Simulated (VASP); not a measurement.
# AlO2 (P1) in VASP: further runs, part 2 of 2

VASP 6.6.1. The steps go on from the part before.

### 3 Single point, PBE

This run uses another cell than the first one, of 10.37 Å³/atom.

Contents of INCAR:

```
PREC = Accurate ; ENCUT = 520
EDIFF = 1E-6 ; ISMEAR = -1
SIGMA = 0.24 ; LREAL = Auto
LASPH = T ; NELM = 100
ALGO = Normal ; ISIF = 2
LWAVE = F ; LCHARG = T
GGA = PE ; LELF = T
LVHAR = T ; NBANDS = 78
LUSENCCL = F
```

Contents of KPOINTS:

```
regular mesh
0
Gamma
  4 4 4
```

Contents of POSCAR:

```
AlO2
1.0
    0.0000000000      2.8865660000      4.4924720000
    9.5947820000      0.0000000000      4.4924720000
    9.5947820000      2.8865660000      0.0000000000
Al O
8 16
Direct
    0.5347395972      0.4551831002      0.6792981210
    0.9596574358      0.0474940835      0.8097114268
    0.4514282459      0.0397489946      0.2960689532
    0.0646268828      0.4688210719      0.1993546094
    0.0179985466      0.9548734045      0.1975863387
    0.4396509154      0.5934773935      0.2674176221
    0.9204466016      0.5029790758      0.8746968318
    0.5900098906      0.9580687619      0.6869399522
    0.8515644347      0.3869296506      0.4101077391
    0.6537843163      0.1311064966      0.0627071826
    0.4138142764      0.3644654769      0.3440758948
    0.0584150754      0.1120033491      0.2023445955
    0.0728809230      0.7576417826      0.1693099710
    0.4516334793      0.6996480423      0.3297448089
    0.3088237991      0.0768436018      0.4512142530
    0.2689441449      0.3782273901      1.0807218596
    0.3730089926      0.9280786937      0.8705447665
    0.1444919020      0.6120848780      0.5867229741
    0.9260690983      0.8353664766      0.8594088711
    0.5776379501      0.6291364049      0.6761355649
    0.4669173452      0.2812453589      0.6725334763
    0.9154164697      0.2355089006      0.7830030364
    0.7033497307      0.5822453715     -0.0492160646
    0.7277444094      1.0103855111      0.4312105565
```

Potentials or basis: VASP PAW PBE potentials, release 64 (Al, O).

Launch:

```sh
$ cat potpaw_PBE.64/Al/POTCAR potpaw_PBE.64/O/POTCAR > POTCAR
$ mpirun -np 1 vasp_std > vasp.out
```

OUTCAR:

```text
PREC = Accurate
   ENCUT = 520
   EDIFF = 1E-6
   ISMEAR = -1
   LREAL = Auto
   LASPH = T
   NELM = 100
   ISIF = 2
   GGA = PE

 ion  position               nearest neighbor table
   1  0.535  0.455  0.679-  14 1.76  10 1.81  18 1.85  20 1.91  22 1.93  21 2.06   5 2.89   5 2.90
                             6 3.01   2 3.11   3 3.26   3 3.34
   2  0.960  0.047  0.810-  22 1.69  13 1.71   9 1.89  19 1.91  17 1.98  21 2.35   6 2.71   6 3.07
                             1 3.11   5 3.12   4 3.14   8 3.23   4 3.32
   3  0.451  0.040  0.296-  16 1.79  10 1.90  15 1.90  24 1.92  20 1.96  12 2.02   7 2.79   7 3.07
                             5 3.10   1 3.26   5 3.30   1 3.34   8 3.35
   4  0.065  0.469  0.199-  19 1.74   9 1.81  11 1.84  15 2.07  16 2.09  23 2.45   8 2.86   8 2.93
                             7 3.14   2 3.14   6 3.18   2 3.32   6 3.32
   5  0.018  0.955  0.198-  10 1.72  12 1.79  18 1.83  22 2.13  14 2.17  13 2.26   1 2.89   1 2.90
                             3 3.10   2 3.12   6 3.15   7 3.20   3 3.30
   6  0.440  0.593  0.267-  14 1.72  13 1.74  11 1.86  17 1.90   9 1.95  21 2.00   2 2.71   1 3.01
                             2 3.07   5 3.15   4 3.18   4 3.32   8 3.34
   7  0.920  0.503  0.875-  23 1.66  12 1.86  20 1.97  16 2.04  18 2.28  24 2.40   3 2.79   8 3.02
                             3 3.07   4 3.14   5 3.20
[... 2052 lines left out ...]
     72      12.6116      0.00000

 [... further k-points ...]

 [bands above 72 left out]

------------------------ aborting loop because EDIFF is reached ----------------------------------------

  FORCE on cell =-STRESS in cart. coord.  units (eV):
  Direction    XX          YY          ZZ          XY          YZ          ZX
  --------------------------------------------------------------------------------------
  -------------------------------------------------------------------------------------
  Total       11.6549559      9.9180887      1.0030356     -1.2650758      1.4833015      3.9361039
  in kB       75.0393805     63.8567180      6.4579541     -8.1450762      9.5501024     25.3422493
  external PRESSURE =      48.4513509 kB  Pullay stress =       0.0000000 kB

 VOLUME and BASIS-vectors are now :
 -----------------------------------------------------------------------------
  energy-cutoff  :      520.00
  volume of cell :      248.85
      direct lattice vectors                 reciprocal lattice vectors
     0.000000000  2.886566000  4.492472000    -0.052111658  0.173216202  0.111297299
     9.594782000  0.000000000  4.492472000     0.052111658 -0.173216202  0.111297299
     9.594782000  2.886566000  0.000000000     0.052111658  0.173216202 -0.111297299

 POSITION                                       TOTAL-FORCE (eV/Angst)
 -----------------------------------------------------------------------------------
     10.88510      3.50440      4.44720         0.974408      1.217531     -0.648845
      8.22470      5.10740      4.52460        -3.765698     -1.811393      0.843740
      3.22210      2.15770      2.20660        -1.355713      1.952294     -1.019318
      6.41100      0.76200      2.39650        -0.233042      0.980521     -0.183293
     11.05760      0.62230      4.37060        -1.996400      1.404592      0.056274
      8.26010      2.04100      4.64130        -3.015773      1.953061      0.353807
[... 16 lines left out ...]
     14.70908      4.77477      5.77550         3.912160     -0.455726      0.664764
      4.23702      3.34540      3.31603        -0.048907      1.882746     -0.391351
 -----------------------------------------------------------------------------------
    total drift:                                0.009052      0.003990      0.000496

  FREE ENERGIE OF THE ION-ELECTRON SYSTEM (eV)
  ---------------------------------------------------
  free  energy   TOTEN  =      -155.5608581960 eV

  energy  without entropy=     -153.0092463221  energy(sigma->0) =     -154.28505226
```

OSZICAR:

```text
N       E                     dE             d eps       ncg     rms          rms(c)
DAV:   1     0.677585267387E+03    0.67759E+03   -0.63720E+04  5616   0.145E+03
DAV:   2    -0.124381748089E+03   -0.80197E+03   -0.78284E+03  7058   0.318E+02
DAV:   3    -0.172781147732E+03   -0.48399E+02   -0.47681E+02  6472   0.819E+01
[... 15 lines left out ...]
DAV:  19    -0.155560867386E+03    0.18340E-04   -0.56805E-04  6464   0.821E-02    0.598E-02
DAV:  20    -0.155560858046E+03    0.93402E-05   -0.10153E-04  6440   0.378E-02    0.343E-02
DAV:  21    -0.155560858375E+03   -0.32929E-06   -0.22650E-05  6536   0.218E-02    0.205E-02
DAV:  22    -0.155560857643E+03    0.73156E-06   -0.13931E-05  6360   0.147E-02    0.526E-03
DAV:  23    -0.155560858196E+03   -0.55263E-06   -0.26816E-06  4088   0.713E-03
   1 F= -.15556086E+03 E0= -.15428505E+03  d E =-.255161E+01
```

Run time: 9.3 min. Hardware: 1 × NVIDIA H100 80GB with 1 thread of AMD EPYC 7R13 (Zen 3), shared host; peak memory 1.8 GiB.

What came out:

| Item | Value |
| --- | --- |
| Free energy | -155.5609 eV |
| Pressure | 4.8 GPa |
| Largest force | 4.263 eV/Å |
| Band gap on the k mesh | zero (bands 60 and 61 overlap by 0.07 eV) |

Forces on the atoms (eV/Å):
```
Al   0.974  1.218 -0.649
Al  -3.766 -1.811  0.844
Al  -1.356  1.952 -1.019
Al  -0.233  0.981 -0.183
Al  -1.996  1.405  0.056
Al  -3.016  1.953  0.354
Al  -3.380 -1.002  0.221
Al  -0.218 -0.409  0.356
O   -1.036 -0.307 -0.034
O    1.440 -0.762 -3.501
O    0.040  0.126 -0.463
O   -0.906  0.217  2.755
O    1.997 -0.335 -2.793
O    2.507 -0.972  2.240
O    0.673 -1.026 -1.128
O    1.000 -1.966  0.361
O   -0.647 -0.109 -0.274
O    1.675  0.282 -1.788
O    0.680 -1.187  0.684
O   -1.484 -0.564  2.101
O   -0.389  0.669  0.191
O    3.577  0.222  1.395
O    3.912 -0.456  0.665
O   -0.049  1.883 -0.391
```

Levels at points of the mesh, in eV from the Fermi level:
| k point | band 57 | band 58 | band 59 | band 60 | band 61 | band 62 | band 63 | band 64 |
| --- | --- | --- | --- | --- | --- | --- | --- | --- |
| (0.00, 0.00, 0.00) | -0.32 | -0.25 | -0.22 | -0.17 | 0.07 | 0.16 | 0.25 | 0.59 |
| (0.50, 0.00, 0.00) | -0.39 | -0.38 | -0.30 | -0.07 | 0.08 | 0.22 | 0.27 | 0.70 |
| (0.00, 0.00, 0.50) | -0.39 | -0.37 | -0.32 | -0.05 | 0.10 | 0.18 | 0.26 | 0.66 |
| (0.00, 0.50, 0.00) | -0.44 | -0.35 | -0.27 | -0.16 | 0.06 | 0.20 | 0.27 | 0.64 |
| (0.50, 0.50, 0.50) | -0.41 | -0.30 | -0.26 | -0.15 | 0.11 | 0.14 | 0.28 | 0.69 |
| (0.50, 0.50, 0.00) | -0.53 | -0.38 | -0.36 | -0.20 | -0.10 | 0.03 | 0.16 | 0.53 |
| (0.50, 0.00, 0.50) | -0.58 | -0.38 | -0.35 | -0.24 | -0.08 | 0.12 | 0.18 | 0.54 |
| (0.00, 0.50, 0.50) | -0.42 | -0.28 | -0.22 | -0.14 | -0.03 | 0.13 | 0.23 | 0.56 |

Caveat: the stress differs along the axes, from 1 to 8 GPa; forces of over 1 eV/Å act on the atoms, so gaps and moduli don't describe the material at rest.

### 4 Single point, PBE

This run uses another cell than the first one, of 10.37 Å³/atom.

Contents of INCAR:

```
SYSTEM = AlO2
PREC     = Accurate       ! precision mode
ENCUT    = 520            ! plane-wave cutoff, eV
EDIFF    = 1E-6           ! SCF threshold, eV
ISMEAR   = -1             ! smearing method
SIGMA    = 0.24           ! smearing width, eV
LREAL    = Auto         
LASPH    = .True.         ! aspherical terms in the spheres
NELM     = 60             ! most SCF steps
ALGO     = Normal         ! electronic algorithm
ISIF     = 2              ! what is computed and relaxed
LWAVE    = .False.        ! write WAVECAR
LCHARG   = .False.        ! write CHGCAR
GGA      = PE             ! functional
NBANDS   = 78             ! bands
LUSENCCL = .False.
```

Contents of KPOINTS:

```
regular mesh
0
Gamma
  4 4 4
  0 0 0
```

Contents of POSCAR:

```
AlO2
1.0
    0.0000000000      2.8865660000      4.4924720000
    9.5947820000      0.0000000000      4.4924720000
    9.5947820000      2.8865660000      0.0000000000
Al O
8 16
Direct
    0.5514292211      0.4755554768      0.6602181134
    0.9708030956      0.0186966720      0.8092012417
    0.4791318041      0.0244884745      0.2967382089
    0.0542008739      0.4754407132      0.2128292235
    0.0307695297      0.9599099893      0.1758427563
    0.4554701247      0.5481866594      0.2969810578
    0.8796570291      0.5206633291      0.8494563881
    0.5779621432      0.9615466172      0.6792410526
    0.8643668255      0.3150729128      0.4396393881
    0.6212170581      0.1338238192      0.0601461950
    0.4531085680      0.3109251311      0.3849114184
    0.0950923769      0.1189100699      0.1936243890
    0.0459975935      0.7037455323      0.2115748992
    0.4319111687      0.7417188505      0.2901232486
    0.2900756869      0.0953691194      0.4158149804
    0.2241615147      0.4056699011      1.0966466706
    0.3084126716      0.9446168409      0.8417082679
    0.1633431237      0.5995553429      0.6075382627
    0.9025048993      0.8132765235      0.8797166055
    0.6580305598      0.6473532022      0.6167714022
    0.4349800286      0.2682853451      0.6841698540
    0.9311534175      0.2776688077      0.7656378562
    0.7163850078      0.6114362897     -0.0704964330
    0.7438349465      0.9979232659      0.4486546761
```

Potentials or basis: VASP PAW PBE potentials, release 64 (Al, O).

Launch:

```sh
$ cat potpaw_PBE.64/Al/POTCAR potpaw_PBE.64/O/POTCAR > POTCAR
$ mpirun -np 1 vasp_std > vasp.out
```

OUTCAR:

```text
SYSTEM = AlO2
   PREC = Accurate
   ENCUT = 520
   EDIFF = 1E-6
   ISMEAR = -1
   LREAL = Auto
   LASPH = .True.
   NELM = 60
   ISIF = 2
   GGA = PE

 ion  position               nearest neighbor table
   1  0.551  0.476  0.660-  20 1.76  22 1.85  14 1.85  18 1.87  10 1.91  21 2.30   5 2.88   5 2.91
                             3 3.06   6 3.09   7 3.18
   2  0.971  0.019  0.809-  17 1.64   9 1.76  19 1.79  13 1.94  22 2.30  21 2.59   6 2.81   4 2.84
                             6 2.97   8 3.10   4 3.14   5 3.20   8 3.35
   3  0.479  0.024  0.297-  10 1.69  20 1.78  15 1.91  12 1.92  24 2.01  16 2.25   7 2.83   1 3.06
                             5 3.08   7 3.09   5 3.34
   4  0.054  0.475  0.213-  19 1.63   9 1.70  16 1.85  11 1.96  15 2.22  13 2.39  23 2.46   2 2.84
                             8 2.89   8 2.95   6 2.96   2 3.14   6 3.17
   5  0.031  0.960  0.176-  10 1.93  14 1.97  22 1.98  12 1.98  18 2.04  13 2.38   1 2.88   1 2.91
                             3 3.08   2 3.20   6 3.20   7 3.22   3 3.34
   6  0.455  0.548  0.297-  11 1.81  13 1.95  14 1.95   9 1.98  21 2.00  17 2.14   2 2.81   4 2.96
                             2 2.97   1 3.09   4 3.17   5 3.20   8 3.21
   7  0.880  0.521  0.849-  23 1.69  20 1.71  12 1.90  18 2.26  24 2.30  16 2.36   3 2.83   8 3.00
                             3 3.09   1 3.18   5 3.22
[... 2052 lines left out ...]
     72      12.7761      0.00000

 [... further k-points ...]

 [bands above 72 left out]

------------------------ aborting loop because EDIFF is reached ----------------------------------------

  FORCE on cell =-STRESS in cart. coord.  units (eV):
  Direction    XX          YY          ZZ          XY          YZ          ZX
  --------------------------------------------------------------------------------------
  -------------------------------------------------------------------------------------
  Total        5.3173680     12.9474121      9.0008082     -1.0170160      1.3667813      6.7767307
  in kB       34.2353934     83.3607426     57.9508902     -6.5479655      8.7998977     43.6313681
  external PRESSURE =      58.5156754 kB  Pullay stress =       0.0000000 kB

 VOLUME and BASIS-vectors are now :
 -----------------------------------------------------------------------------
  energy-cutoff  :      520.00
  volume of cell :      248.85
      direct lattice vectors                 reciprocal lattice vectors
     0.000000000  2.886566000  4.492472000    -0.052111658  0.173216202  0.111297299
     9.594782000  0.000000000  4.492472000     0.052111658 -0.173216202  0.111297299
     9.594782000  2.886566000  0.000000000     0.052111658  0.173216202 -0.111297299

 POSITION                                       TOTAL-FORCE (eV/Angst)
 -----------------------------------------------------------------------------------
     10.89750      3.49750      4.61370        -0.760866      0.406503     -1.605353
      7.94350      5.13810      4.44530         2.520683     -1.596396     -1.591681
      3.08210      2.23960      2.26250         1.642970     -0.192360     -1.053642
      6.60380      0.77080      2.37940        -0.299053      3.279538     -0.125447
     10.89730      0.59640      4.45060        -0.214803      0.464312     -0.029663
      8.10920      2.17200      4.50890         1.058842     -0.197562      0.175990
[... 16 lines left out ...]
     14.78498      4.75097      5.96520         0.361299     -0.370087     -2.084597
     13.87960      3.44220      7.82480        -0.817017      0.602464     -0.708289
 -----------------------------------------------------------------------------------
    total drift:                                0.008389     -0.010039     -0.005874

  FREE ENERGIE OF THE ION-ELECTRON SYSTEM (eV)
  ---------------------------------------------------
  free  energy   TOTEN  =      -154.9933183063 eV

  energy  without entropy=     -152.5060619185  energy(sigma->0) =     -153.74969011
```

It took 8.3 min on 1 × NVIDIA H100 80GB with 1 thread of AMD EPYC 7R13 (Zen 3), shared host; peak memory 1.8 GiB.

What came out:

| Quantity | Value |
| --- | --- |
| Free energy | -154.9933 eV |
| Pressure | 5.9 GPa |
| Largest force | 5.515 eV/Å |
| Band gap on the k mesh | zero (bands 60 and 61 overlap by 0.12 eV) |

Forces on the atoms (eV/Å):
```
Al  -0.761  0.407 -1.605
Al   2.521 -1.596 -1.592
Al   1.643 -0.192 -1.054
Al  -0.299  3.280 -0.125
Al  -0.215  0.464 -0.030
Al   1.059 -0.198  0.176
Al  -1.754  2.189  1.488
Al  -0.577  1.096 -1.417
O    1.835 -2.177  0.097
O   -1.053  0.719  1.987
O    1.620 -4.073  0.616
O   -2.069 -1.400  0.832
O   -0.093 -0.687  1.081
O   -0.508 -0.457 -0.498
O    0.051 -0.892  1.050
O   -1.209  1.565 -1.506
O   -1.688  4.774  2.184
O    0.699 -0.923  0.079
O    1.667 -2.685  2.295
O    0.721 -1.326 -0.927
O   -0.094  0.612  1.616
O   -1.039  1.268 -1.954
O    0.361 -0.370 -2.085
O   -0.817  0.602 -0.708
```

Caveat: the cell stands under pressure; forces of over 1 eV/Å act on the atoms, so gaps and moduli don't describe the material at rest.

### 5 Single point, PBE

This run uses another cell than the first one, of 10.37 Å³/atom.

Contents of INCAR:

```
ALGO = Normal ; EDIFF = 1E-7
ENCUT = 520 ; GGA = PE
ISIF = 2 ; ISMEAR = -1
LASPH = T ; LCHARG = F
LREAL = Auto ; LUSENCCL = F
LWAVE = F ; NBANDS = 78
NELM = 100 ; PREC = Accurate
SIGMA = 0.24
```

Contents of KPOINTS:

```
k-points
0
Gamma
  4 4 4
```

Contents of POSCAR:

```
AlO2
1.0
    0.0000000000      2.8865660000      4.4924720000
    9.5947820000      0.0000000000      4.4924720000
    9.5947820000      2.8865660000      0.0000000000
Al O
8 16
Direct
    0.5002166795      0.4614587633      0.6715216421
    0.9690517333      0.0247886290      0.8240477489
    0.4935491402     -0.0002795105      0.3275303016
    0.0526418195      0.4682963188      0.2405785676
    0.0420690349      0.9736301170      0.1556399384
    0.4876686468      0.5353761268      0.3231217526
    0.8963289879      0.5268295761      0.8131070687
    0.5509423661      0.9560008046      0.6793776751
    0.8453042103      0.3087597438      0.4425236100
    0.6797033707      0.1231730857      0.0598951695
    0.3742352596      0.3501098226      0.3681347399
    0.1253183497      0.1431975141      0.1457303635
    0.0346710232      0.7139591297      0.1887085912
    0.4015337941      0.7482563437      0.2795523131
    0.2766554829      0.1236586426      0.3835753935
    0.1990667512      0.4029625992      1.1169260236
    0.3497862884      0.8468154934      0.9041257995
    0.1425774636      0.6389299114      0.6110515890
    0.8534227205      0.8441949831      0.8668913136
    0.6924523478      0.6112842141      0.6237829297
    0.4426305362      0.2647528376      0.6753414762
    0.9943493097      0.2049903857      0.8124688958
    0.7381346795      0.5339489306      0.0003206338
    0.7688399717      0.9007085530      0.5378337714
```

Launch:

```sh
$ cat potpaw_PBE.64/Al/POTCAR potpaw_PBE.64/O/POTCAR > POTCAR
$ mpirun -np 1 vasp_std > vasp.out
```

Run time: 11 min. Hardware: 1 × NVIDIA H100 80GB with 1 thread of AMD EPYC 7R13 (Zen 3), shared host; peak memory 1.8 GiB.

Results (log left out):

```yaml
Free_energy: -155.5036 eV
Pressure: 9.6 GPa
Largest_force: 6.181 eV/Å
Band_gap_on_the_k_mesh: zero (bands 60 and 61 overlap by 0.16 eV)
```

Forces in eV/Å, atoms in the order of the input:
```
Al  -0.174  0.716  0.131
Al  -1.331 -0.998  0.934
Al  -2.903 -0.398  0.409
Al   0.831 -6.096 -0.593
Al   1.100  2.116  0.838
Al  -2.331 -2.204 -1.440
Al   3.216  4.522  1.789
Al  -0.415  1.537  0.820
O    2.192  0.072  0.329
O    2.329 -1.331 -2.749
O   -0.758  5.602  1.952
O   -1.136  0.405  0.854
O    1.678  0.726 -1.355
O    1.098  1.612  0.005
O    0.207  1.707 -1.517
O   -0.941 -1.459  0.441
O    0.893  0.030 -0.008
O   -1.951  0.787  0.864
O    0.158  0.443 -0.239
O   -1.497 -5.178 -2.493
O    1.705  1.543  1.444
O   -1.754 -1.772 -0.290
O   -1.279 -0.921  0.378
O    1.062 -1.463 -0.506
```

Stress tensor (GPa, compression positive):
```
 5.19 -0.65  0.91
-0.65 14.85  2.26
 0.91  2.26  8.71
```

Levels at points of the mesh, in eV from the Fermi level:
```tsv
k point	band 57	band 58	band 59	band 60	band 61	band 62	band 63	band 64	band 65	band 66
(0.00, 0.00, 0.00)	-0.28	-0.14	-0.11	-0.08	0.05	0.12	0.51	5.04	5.67	6.89
(0.50, 0.00, 0.00)	-0.45	-0.26	-0.24	-0.16	-0.12	-0.03	0.29	5.70	6.79	7.35
(0.00, 0.00, 0.50)	-0.40	-0.39	-0.23	-0.08	-0.04	0.14	0.46	5.15	6.61	7.26
(0.00, 0.50, 0.00)	-0.39	-0.32	-0.23	-0.12	-0.03	0.12	0.44	5.15	6.54	7.34
(0.50, 0.50, 0.50)	-0.38	-0.36	-0.22	-0.15	-0.09	-0.06	0.31	5.69	6.75	7.33
(0.50, 0.50, 0.00)	-0.53	-0.53	-0.44	-0.25	-0.19	-0.11	0.27	5.24	6.71	7.00
(0.50, 0.00, 0.50)	-0.56	-0.53	-0.41	-0.25	-0.18	0.02	0.23	5.26	6.64	7.24
(0.00, 0.50, 0.50)	-0.34	-0.18	-0.11	-0.05	0.02	0.12	0.47	5.48	5.69	6.16
```

Caveat: the stress differs along the axes, from 5 to 15 GPa; forces of over 1 eV/Å act on the atoms, so gaps and moduli don't describe the material at rest.

### 6 Summary

| cell | gap on the mesh (eV) | pressure (GPa) | largest force (eV/Å) |
| --- | --- | --- | --- |
| a = 5.220, b = 10.356, c = 9.794 Å, angles 29.9, 81.0, 69.1°, 24 atoms, atomic positions A | none | 18.7 | 5.84 |
| a = 5.340, b = 10.594, c = 10.020 Å, angles 29.9, 81.0, 69.1°, 24 atoms, atomic positions B | none | 4.8 | 4.26 |
| a = 5.340, b = 10.594, c = 10.020 Å, angles 29.9, 81.0, 69.1°, 24 atoms, atomic positions C | none | 5.9 | 5.51 |
| a = 5.340, b = 10.594, c = 10.020 Å, angles 29.9, 81.0, 69.1°, 24 atoms, atomic positions D | none | 9.6 | 6.18 |

Alike in all rows: task single point; level PBE; potentials or basis VASP PAW PBE potentials, release 64 (Al, O); no spin polarisation; k mesh 4 × 4 × 4; cutoff (eV) 520; smearing fermi-dirac 0.24 eV.

Caveats: forces of over 1 eV/Å act on the atoms, so gaps and moduli don't describe the material at rest; the cell stands under pressure (at least some runs); the atoms stand as in a frame of molecular dynamics (at least some runs); the stress differs along the axes, from 1 to 8 GPa (at least some runs); the stress differs along the axes, from 5 to 15 GPa (at least some runs).

Total energies depend on the potentials used, so only differences within one code and one set of settings carry meaning.
